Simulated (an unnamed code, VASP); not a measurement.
# Si2W: VASP beside the unnamed code

```
CELL_PARAMETERS angstrom
-1.65860 1.65860 3.58424
1.65860 -1.65860 3.58424
1.65860 1.65860 -3.58424
ATOMIC_POSITIONS crystal
Si 0.33466 0.33466 0.00000
Si 0.66534 0.66534 0.00000
W 0.00000 0.00000 0.00000
```

Alike in both runs: task single point; functional LDA; k mesh 20 × 20 × 20; occupations gaussian, width 0.15 eV; no spin polarisation.

|  | VASP | unnamed code |
| --- | --- | --- |
| version | VASP 6.6.1 | unnamed code |
| potentials or method | VASP PAW LDA potentials, release 64 (Si, W_sv) | scalar-relativistic, plane waves, PAW |
| plane-wave cutoff (eV) | 520 | 420 |
| valence electrons in the cell | 22 | 22 |

|  | VASP | unnamed code | unnamed code less VASP |
| --- | --- | --- | --- |
| gap on the k mesh at the Fermi level (eV) | none | none | - |
| pressure (GPa) | 7.8 | 7.1 | -0.71 |
| traceless stress, the component that is largest in VASP (GPa) | 42.52 | 42.36 | -0.155 |
| rms of the force components (eV/Å) | 0.080 | 0.076 | -0.0039 |

The unnamed code warns that its potentials were made for another functional, while VASP's fit it. LDA's correlation is that of Perdew and Zunger in VASP and of Perdew and Wang (1992) in the unnamed code. Atom by atom the forces differ by 0.004 eV/Å (rms over components). A gap of «none» marks a metal or a gap that the smearing closes.

Spin-orbit coupling is off throughout.

Cost of the runs:

- unnamed code: 21 s of wall time on 2 threads of an Arm Neoverse N1, started by `dft run input.yaml --threads 2 --pin off --max-ram 4096MiB --backend cpu --events-out ev --progress --plain --runs-dir out`.

Each run was timed once on a shared host, so it is rough. A time includes anything else that the run computed. The unnamed code was a development build. These times show the scale of the cost.
